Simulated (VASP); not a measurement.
Write the native input for VASP 6.6.1 that does the following.

```yaml
Task: single point
Functional: PBE
Potentials_or_basis: VASP PAW PBE potentials, release 64 (B, F)
Cutoff: 600 eV
k_mesh: 6 × 6 × 6
Occupations: gaussian, width 0.1 eV
Spin: collinear spin
Starting_moments: "[0.0, 0.0, 1.0] μB"
Dipole_correction: no
Further_INCAR_settings: ALGO = Normal; EDIFF = 1e-06; NBANDS = 18
```

The structure of B2F lies in POSCAR:

```
B2F
1.0
    3.1271659300      0.0000000000      0.0000000000
   -1.5635829700      2.7082051400      0.0000000000
    0.0000000000      0.0000000000      3.4922626600
B F
2 1
Direct
    0.3333333300      0.6666666700      0.9433613900
    0.0000000000      0.0000000000      0.6601874600
    0.0000000000      0.0000000000      0.1822378000
```

The cell was generated, and may not be a known phase.

The input as run:

INCAR

```
PREC     = Accurate       # precision mode
ENCUT    = 600            # plane-wave cutoff, eV
EDIFF    = 1E-6           # SCF threshold, eV
ISMEAR   = 0              # smearing method
SIGMA    = 0.1            # smearing width, eV
LREAL    = False          # projectors in reciprocal space
LASPH    = True           # aspherical terms in the spheres
NELM     = 200            # most SCF steps
ALGO     = Normal         # electronic algorithm
ISIF     = 2              # what is computed and relaxed
LWAVE    = False          # write WAVECAR
LCHARG   = True           # write CHGCAR
ISPIN    = 2              # spin polarisation
MAGMOM   = 0 0 1          # initial moments
LORBIT   = 11             # projections on sites
GGA      = PE             # functional
LELF     = True           # ELF
LVHAR    = True         
NBANDS   = 18             # bands
GGA_COMPAT= False
```

KPOINTS

```
Automatic mesh
0
Gamma
  6 6 6
```

Potentials or basis: VASP PAW PBE potentials, release 64 (B, F).

Command:

```sh
$ cat potpaw_PBE.64/B/POTCAR potpaw_PBE.64/F/POTCAR > POTCAR
$ mpirun -np 1 vasp_std > vasp.out
```

It gave:

The pressure is 4.3 GPa. The largest force is 7.112 eV/Å. The net moment is 0.00 μB per cell. The valence electrons inside the program's atomic spheres are B 1.48, 1.52; F 6.06.

Caveat: the k points lie up to 0.39 Å⁻¹ apart; forces of over 1 eV/Å act on the atoms, so gaps and moduli don't describe the material at rest.

Run time: 34 s on 1 thread of Intel Xeon 8481C, on a shared host, peak memory 0.18 GiB.
